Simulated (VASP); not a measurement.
# Mn (Fd-3m) in VASP: a series of runs

Runs on Mn. Level: PBE. Tasks: single point.

Program: VASP 6.6.1. These are calculated values, not measurements. Logs are shortened: lines on timing, memory, paths and dates and some standing lists are left out, and cuts for length are marked.

## Step 1: The cell of the first run

Symmetry: Fd-3m, No. 227, cubic system. Conventional cell: a = 4.919 Å, b = 4.919 Å, c = 4.919 Å, α = 90.00°, β = 90.00°, γ = 90.00°. Within 2.8 Å of Mn (site symmetry -43m) lie 4 Mn at 2.13 Å.

This isn't the form of Mn at room conditions, which is a 58-atom cubic cell.

## Step 2: Single point, PBE

Input file INCAR:

```
PREC = Accurate
ENCUT = 520
EDIFF = 1E-6
ISMEAR = -1
SIGMA = 0.06122561905347299
LREAL = F
LASPH = T
NELM = 100
ALGO = Normal
ISIF = 2
LWAVE = F
LCHARG = F
GGA = PE
NBANDS = 20
```

Input file KPOINTS:

```
Automatic mesh
0
Gamma
  19 19 19
```

Input file POSCAR:

```
Mn
1.0
    0.0000000000      2.4593933276      2.4593933276
    2.4593933276      0.0000000000      2.4593933276
    2.4593933276      2.4593933276      0.0000000000
Mn
2
Direct
    0.0000000000      0.0000000000      0.0000000000
    0.2500000000      0.2500000000      0.2500000000
```

Potentials or basis: VASP PAW PBE potentials, release 64 (Mn_pv).

The run is started by

```console
$ cat potpaw_PBE.64/Mn_pv/POTCAR > POTCAR
$ mpirun -np 1 vasp_std > vasp.out
```

OUTCAR:

```text
PREC = Accurate
   ENCUT = 520
   EDIFF = 1E-6
   ISMEAR = -1
   LREAL = F
   LASPH = T
   NELM = 100
   ISIF = 2
   GGA = PE

 ion  position               nearest neighbor table
   1  0.000  0.000  0.000-   2 2.13   2 2.13   2 2.13   2 2.13
   2  0.250  0.250  0.250-   1 2.13   1 2.13   1 2.13   1 2.13

  LATTYP: Found a face centered cubic cell.
 ALAT       =     4.9187866552

  Lattice vectors:

 A1 = (   0.0000000000,   2.4593933276,   2.4593933276)
 A2 = (   2.4593933276,   0.0000000000,   2.4593933276)
 A3 = (   2.4593933276,   2.4593933276,   0.0000000000)

Analysis of symmetry for initial positions (statically):
=====================================================================
 Subroutine PRICEL returns:
 Original cell was already a primitive cell.

 Routine SETGRP: Setting up the symmetry group for a
 face centered cubic supercell.

 Subroutine GETGRP returns: Found 48 space group operations
 (whereof 24 operations were pure point group operations)
 out of a pool of 48 trial point group operations.

The static configuration has the point symmetry T_d .
 The point group associated with its full space group is O_h .

Analysis of symmetry for dynamics (positions and initial velocities):
=====================================================================
 Subroutine PRICEL returns:
 Original cell was already a primitive cell.

 Routine SETGRP: Setting up the symmetry group for a
 face centered cubic supercell.

 Subroutine GETGRP returns: Found 48 space group operations
 (whereof 24 operations were pure point group operations)
 out of a pool of 48 trial point group operations.

The dynamic configuration has the point symmetry T_d .
 The point group associated with its full space group is O_h .

 Subroutine INISYM returns: Found 48 space group operations
 (whereof 24 operations are pure point group operations),
 and found     1 'primitive' translations

----------------------------------------------------------------------------------------

                                     Primitive cell

  volume of cell :      29.7518

  direct lattice vectors                    reciprocal lattice vectors
     0.000000000  2.459393328  2.459393328    -0.203302170  0.203302170  0.203302170
     2.459393328  0.000000000  2.459393328     0.203302170 -0.203302170  0.203302170
     2.459393328  2.459393328  0.000000000     0.203302170  0.203302170 -0.203302170

  length of vectors
     3.478107399  3.478107399  3.478107399     0.352129687  0.352129687  0.352129687

  position of ions in fractional coordinates (direct lattice)
     0.000000000  0.000000000  0.000000000
     0.250000000  0.250000000  0.250000000

  ion indices of the primitive-cell ions
   primitive index   ion index
                 1           1
                 2           2

----------------------------------------------------------------------------------------

 KPOINTS: Automatic mesh

Automatic generation of k-mesh.
 Grid dimensions read from file:
 generate k-points for:   19   19   19

 Generating k-lattice:

  Cartesian coordinates                     Fractional coordinates (reciprocal lattice)
    -0.010700114  0.010700114  0.010700114     0.052631579  0.000000000  0.000000000
     0.010700114 -0.010700114  0.010700114     0.000000000  0.052631579  0.000000000
     0.010700114  0.010700114 -0.010700114     0.000000000  0.000000000  0.052631579

  Length of vectors
     0.018533141  0.018533141  0.018533141

  Shift w.r.t. Gamma in fractional coordinates (k-lattice)
     0.000000000  0.000000000  0.000000000

 Subroutine IBZKPT returns following result:
 ===========================================

 Found    220 irreducible k-points:

 Following reciprocal coordinates:
            Coordinates               Weight
  0.000000  0.000000  0.000000      1.000000
  0.052632  0.000000  0.000000      8.000000
  0.105263  0.000000  0.000000      8.000000
  0.157895  0.000000  0.000000      8.000000
  0.210526  0.000000  0.000000      8.000000
  0.263158  0.000000  0.000000      8.000000
[... 16 lines left out ...]
 -0.315789  0.052632  0.000000     24.000000
 -0.263158  0.052632  0.000000     24.000000
 [... further k-points ...]
   k-points           NKPTS =    220   k-points in BZ     NKDIM =    220   number of bands    NBANDS=     20
   number of dos      NEDOS =    301   number of ions     NIONS =      2
   total plane-waves  NPLWV =  21952
   dimension x,y,z NGX =    28 NGY =   28 NGZ =   28
   dimension x,y,z NGXF=    56 NGYF=   56 NGZF=   56
   ions per type =               2
   NGX,Y,Z   is equivalent  to a cutoff of  13.38, 13.38, 13.38 a.u.
   NGXF,Y,Z  is equivalent  to a cutoff of  26.77, 26.77, 26.77 a.u.
 SYSTEM =  unknown system
   PREC   = accura    normal or accurate (medium, high low for compatibility)
   ISTART =      0    job   : 0-new  1-cont  2-samecut
   ICHARG =      2    charge: 1-file 2-atom 10-const
   ISPIN  =      1    spin polarized calculation?
   LNONCOLLINEAR =      F non collinear calculations
   LSORBIT =      F    spin-orbit coupling
   LASPH  =      T    aspherical Exc in radial PAW
   ENCUT  =  520.0 eV  38.22 Ry    6.18 a.u.   6.47  6.47  6.47*2*pi/ulx,y,z
   NELM   =    100;   NELMIN=  2; NELMDL= -5     # of ELM steps
   EDIFF  = 0.1E-05   stopping-criterion for ELM
   LREAL  =      F    real-space projection
   EDIFFG = 0.1E-04   stopping-criterion for IOM
   NSW    =      0    number of steps for IOM
   IBRION =     -1    ionic relax: 0-MD 1-quasi-New 2-CG
   NFREE  =      0    steps in history (QN), initial steepest desc. (CG)
   ISIF   =      2    stress and relaxation
   ISYM   =      2    0-nonsym 1-usesym 2-fastsym
   POTIM  = 0.5000    time-step for ionic-motion
   TEBEG  =    0.0;   TEEND  =   0.0 temperature during run
   PSTRESS=    0.0 pullay stress
   NELECT =      26.0000    total number of electrons
   NUPDOWN=      -1.0000    fix difference up-down
   EMIN   =  10.00;   EMAX   =-10.00  energy-range for DOS
   EFERMI =   0.00;   METHOD = LEGACY
   ISMEAR =    -1;   SIGMA  =   0.06  broadening in eV -4-tet -1-fermi 0-gaus
   EFERMI_NEDOS =   21; number of points for ismear=-14 and -15
   IALGO  =     38    algorithm
   IMIX   =      4    mixing-type and parameters
     AMIX     =   0.40;   BMIX     =  1.00
     AMIX_MAG =   1.60;   BMIX_MAG =  1.00
  volume/ion in A,a.u.               =      14.88       100.39
  Fermi-wavevector in a.u.,A,eV,Ry     =   1.565169  2.957741 33.330935  2.449755
  Thomas-Fermi vector in A             =   2.667685
   LORBIT       =      0    0 simple, 1 ext, 2 COOP (PROOUT), +10 PAW based schemes
   GGA     = PE    functional components
   LHFCALC =     F    Hartree Fock is set to
   AEXX    =    0.0000 exact exchange contribution
   IVDW    =     0    specifies the selected vdW correction
   LEPSILON=     F    determine dielectric tensor
   LRPA    =     F    only Hartree local field effects (RPA)
 non-spin polarized calculation
  energy-cutoff  :      520.00
  volume of cell :       29.75
 maximum number of plane-waves:       825
 NGX is ok and might be reduce to    28
   NGX = 13   NGY = 13   NGZ = 13

 number of electron      25.9999979 magnetization

 Free energy of the ion-electron system (eV)
  ---------------------------------------------------
  ext. energy  EPLUGINS =         0.00000000
  ---------------------------------------------------
  free energy    TOTEN  =       -15.18231380 eV

  energy without entropy =      -15.16188272  energy(sigma->0) =      -15.17209826

 E-fermi :   6.2588     XC(G=0): -11.7986

 val. band max:        6.2564656380   @ k =  -0.2632   0.2632   0.0000
 cond. band min:       6.2832769563   @ k =  -0.3684   0.4737   0.1579
 fundamental gap:      0.0268113183
 Fermi energy:         6.2588397635

 k-point     1 :       0.0000    0.0000    0.0000
  band No.  band energies     occupation
      1     -41.6507      2.00000
      2     -41.6507      2.00000
      3     -41.6507      2.00000
      4     -40.8969      2.00000
      5     -40.8969      2.00000
      6     -40.8969      2.00000
[... 12 lines left out ...]
     19      20.9496      0.00000
     20      20.9496      0.00000

 k-point     2 :       0.0526    0.0000    0.0000
  band No.  band energies     occupation
      1     -41.6534      2.00000
      2     -41.6534      2.00000
      3     -41.6507      2.00000
      4     -40.8975      2.00000
      5     -40.8942      2.00000
      6     -40.8942      2.00000
[... 12 lines left out ...]
     19      20.5091      0.00000
     20      20.5091      0.00000

 k-point     3 :       0.1053    0.0000    0.0000
  band No.  band energies     occupation
      1     -41.6611      2.00000
      2     -41.6611      2.00000
      3     -41.6506      2.00000
      4     -40.8992      2.00000
      5     -40.8865      2.00000
      6     -40.8865      2.00000
[... 12 lines left out ...]
     19      19.9642      0.00000
     20      19.9642      0.00000

 k-point     4 :       0.1579    0.0000    0.0000
  band No.  band energies     occupation
      1     -41.6726      2.00000
      2     -41.6726      2.00000
      3     -41.6505      2.00000
      4     -40.9018      2.00000
      5     -40.8749      2.00000
      6     -40.8749      2.00000
[... 12 lines left out ...]
     19      19.4593      0.00000
     20      19.4593      0.00000

 k-point     5 :       0.2105    0.0000    0.0000
  band No.  band energies     occupation
      1     -41.6865      2.00000
      2     -41.6865      2.00000
      3     -41.6506      2.00000
      4     -40.9047      2.00000
      5     -40.8609      2.00000
      6     -40.8609      2.00000
[... 12 lines left out ...]
     19      19.0013      0.00000
     20      19.0013      0.00000
[... 353 lines left out ...]
      6     -40.7974      2.00000
[... 12 lines left out ...]
     19      17.0511      0.00000
     20      17.7405      0.00000

 k-point    22 :      -0.3684    0.0526    0.0000
  band No.  band energies     occupation
      1     -41.7464      2.00000
      2     -41.7280      2.00000
      3     -41.6358      2.00000
      4     -40.9272      2.00000
      5     -40.8191      2.00000
      6     -40.8032      2.00000
[... 12 lines left out ...]
     19      17.0492      0.00000
     20      18.1428      0.00000

 k-point    23 :      -0.3158    0.0526    0.0000
  band No.  band energies     occupation
      1     -41.7363      2.00000
      2     -41.7161      2.00000
      3     -41.6370      2.00000
      4     -40.9240      2.00000
      5     -40.8310      2.00000
      6     -40.8130      2.00000
[... 12 lines left out ...]
     19      17.1652      0.00000
     20      18.6292      0.00000

 k-point    24 :      -0.2632    0.0526    0.0000
  band No.  band energies     occupation
      1     -41.7228      2.00000
      2     -41.7022      2.00000
      3     -41.6385      2.00000
      4     -40.9199      2.00000
      5     -40.8450      2.00000
      6     -40.8261      2.00000
[... 12 lines left out ...]
     19      17.3869      0.00000
     20      19.1638      0.00000

 [... further k-points ...]
[... 5 lines left out ...]
  --------------------------------------------------------------------------------------
  -------------------------------------------------------------------------------------
  Total        0.6723190      0.6723190      0.6723190     -0.0000000      0.0000000      0.0000000
  in kB       36.2052870     36.2052870     36.2052870     -0.0000000      0.0000000      0.0000000
  external PRESSURE =      36.2052870 kB  Pullay stress =       0.0000000 kB

 VOLUME and BASIS-vectors are now :
 -----------------------------------------------------------------------------
  energy-cutoff  :      520.00
  volume of cell :       29.75
      direct lattice vectors                 reciprocal lattice vectors
     0.000000000  2.459393328  2.459393328    -0.203302170  0.203302170  0.203302170
     2.459393328  0.000000000  2.459393328     0.203302170 -0.203302170  0.203302170
     2.459393328  2.459393328  0.000000000     0.203302170  0.203302170 -0.203302170

 POSITION                                       TOTAL-FORCE (eV/Angst)
 -----------------------------------------------------------------------------------
      0.00000      0.00000      0.00000         0.000000      0.000000      0.000000
      1.22970      1.22970      1.22970        -0.000000     -0.000000     -0.000000
 -----------------------------------------------------------------------------------
    total drift:                                0.000000      0.000000      0.000000

  FREE ENERGIE OF THE ION-ELECTRON SYSTEM (eV)
  ---------------------------------------------------
  free  energy   TOTEN  =       -15.1823138031 eV

  energy  without entropy=      -15.1618827216  energy(sigma->0) =      -15.17209826
```

Wall time 45 s (1 thread of Intel Xeon 6975P-C (Granite Rapids), shared host); peak memory 0.23 GiB.

What came out:

```
Free energy            : -15.1823 eV
Pressure               : 3.6 GPa
Band gap on the k mesh : zero (bands 13 and 14 overlap by 0.64 eV)
```

Levels at points of the mesh, in eV from the Fermi level:
```csv
k point,band 11,band 12,band 13,band 14,band 15,band 16
"(0.00, 0.00, 0.00)",-1.73,-1.73,0.44,0.44,0.44,2.32
```

Caveat: the cell stands under pressure; the run has no spin polarisation.

## Step 3: Single point, PBE

This run uses another cell than the first one, of 15.18 Å³/atom.

Changes to INCAR since step 2:

```diff
@@ -7,3 +7,3 @@
 LASPH = T
-NELM = 100
+NELM = 60
 ALGO = Normal
```

KPOINTS is that of step 2.

Input file POSCAR:

```
Mn
1.0
    0.0000000000      2.4760113542      2.4760113542
    2.4760113542      0.0000000000      2.4760113542
    2.4760113542      2.4760113542      0.0000000000
Mn
2
Direct
    0.0000000000      0.0000000000      0.0000000000
    0.2500000000      0.2500000000      0.2500000000
```

Potentials or basis: VASP PAW PBE potentials, release 64 (Mn_pv).

The run is started by

```console
$ cat potpaw_PBE.64/Mn_pv/POTCAR > POTCAR
$ mpirun -np 1 vasp_std > vasp.out
```

It took 44 s on 1 thread of Intel Xeon 6975P-C (Granite Rapids), shared host; peak memory 0.23 GiB.

Results (log left out):

```yaml
Free_energy: -15.1902 eV
Pressure: 0.5 GPa
Band_gap_on_the_k_mesh: zero (bands 13 and 14 overlap by 0.63 eV)
```

Levels at points of the mesh, in eV from the Fermi level:
```tsv
k point	band 10	band 11	band 12	band 13	band 14	band 15	band 16	band 17
(0.00, 0.00, 0.00)	-1.69	-1.69	-1.69	0.43	0.43	0.43	2.26	2.26
```

Caveat: the run has no spin polarisation. Spin polarisation is off, so any magnetic state and its effect on volume and gap are missing.

## Step 4: Single point, PBE

This run uses another cell than the first one, of 15.18 Å³/atom.

Input file INCAR:

```
SYSTEM = Mn
PREC = Accurate
ENCUT = 520
EDIFF = 1E-6
ISMEAR = -1
SIGMA = 0.06122561905347299
LREAL = .False.
LASPH = .True.
NELM = 80
ALGO = Normal
ISIF = 2
LWAVE = .False.
LCHARG = .False.
GGA = PE
NBANDS = 20
```

Input file KPOINTS:

```
regular mesh
0
Gamma
  19 19 19
  0 0 0
```

POSCAR is that of step 3.

The run is started by

```console
$ cat potpaw_PBE.64/Mn_pv/POTCAR > POTCAR
$ mpirun -np 1 vasp_std > vasp.out
```

Wall time 45 s (1 thread of Intel Xeon 6975P-C (Granite Rapids), shared host); peak memory 0.23 GiB.

The run converged. Its results:

```yaml
Free_energy: -15.1902 eV
Pressure: 0.5 GPa
Band_gap_on_the_k_mesh: zero (bands 13 and 14 overlap by 0.63 eV)
```

Levels at points of the mesh, in eV from the Fermi level:
```csv
k point,band 9,band 10,band 11,band 12,band 13,band 14,band 15,band 16,band 17,band 18
"(0.00, 0.00, 0.00)",-2.09,-1.69,-1.69,-1.69,0.43,0.43,0.43,2.26,2.26,14.50
```

Caveat: the run has no spin polarisation.

(Continued in part 2 of 2.)
